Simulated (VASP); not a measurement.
Here is a VASP 6.6.1 calculation.

The input INCAR:

```
SYSTEM = Al4GaRu2
ALGO = Fast
EDIFF = 1E-6
ENCUT = 520
GGA = PE
ISIF = 2
ISMEAR = 0
LASPH = .TRUE.
LCHARG = .TRUE.
LELF = .TRUE.
LREAL = .FALSE.
LVHAR = .TRUE.
LWAVE = .FALSE.
NBANDS = 36
NELM = 60
PREC = Accurate
SIGMA = 0.1
```

Contents of KPOINTS:

```
k-points
0
G
  6 6 8
  0 0 0
```

File POSCAR:

```
Al4GaRu2
1.0
    3.4930042524     -3.8864571587     -0.0558893730
    3.4930042524      3.8864571587     -0.0558893730
   -0.3011822946      0.0000000000      4.5043807104
Al Ga Ru
4 1 2
Direct
    0.3415101610      0.9793536078      0.2565814970
    0.6584898390      0.0206463922      0.7434185030
    0.0206463922      0.6584898390      0.7434185030
    0.9793536078      0.3415101610      0.2565814970
    0.5000000000      0.5000000000      0.0000000000
    0.8372380274      0.8372380274      0.2358558349
    0.1627619726      0.1627619726      0.7641441651
```

Potentials or basis: VASP PAW PBE potentials, release 64 (Al, Ga_d, Ru_pv).

The run is started by

```console
$ cat potpaw_PBE.64/Al/POTCAR potpaw_PBE.64/Ga_d/POTCAR potpaw_PBE.64/Ru_pv/POTCAR > POTCAR
$ mpirun -np 1 vasp_std > vasp.out
```

Q: Predict the largest force.

A: 0.019 eV/Å.

Q: Predict the pressure.

A: -9.8 GPa.

Q: Estimate the band gap on the k mesh.

A: Zero (an odd number of electrons rules out a gap without spin polarisation).

Forces on the atoms (eV/Å):
```
Al   0.006 -0.003  0.000
Al  -0.006  0.003  0.000
Al  -0.006 -0.003  0.000
Al   0.006  0.003  0.000
Ga   0.000  0.000  0.000
Ru   0.012  0.000  0.014
Ru  -0.012  0.000 -0.014
```

Caveat: the cell stands under tension.

The PBE single point behind this (7 atoms in its input) needed 3.7 min (wall time) on one MPI rank of Intel Xeon 6975P-C (Granite Rapids). The host was shared with other jobs.
